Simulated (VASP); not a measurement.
Al:

```
Al
1.0
    -1.61779    1.61779    1.61779
     1.61779   -1.61779    1.61779
     1.61779    1.61779   -1.61779
Al
1
Direct
  0.00000 0.00000 0.00000
```

Base run:

* Program: VASP 6.6.1
* Functional: r2SCAN
* Potentials or basis: VASP PAW PBE potentials, release 64 (Al)
* Cutoff: 520 eV
* k mesh: 19 × 19 × 19
* Occupations: fermi-dirac, width 0.05 eV
* Spin: no spin polarisation

Its results: pressure -3.5 GPa.

Q: The run is repeated on the same cell with these changes: functional from r2SCAN to PBEsol. What comes out?

A: Pressure -1.4 GPa.

Caveats: the PAW data sets were made with another functional, which shifts forces and pressure a little.

Run times: of two timed runs behind this, the shorter needed 12 s of wall time and the longer 78 s, on one MPI rank of Intel Xeon Platinum 8488C (Sapphire Rapids). The hosts were shared, so the times are rough.
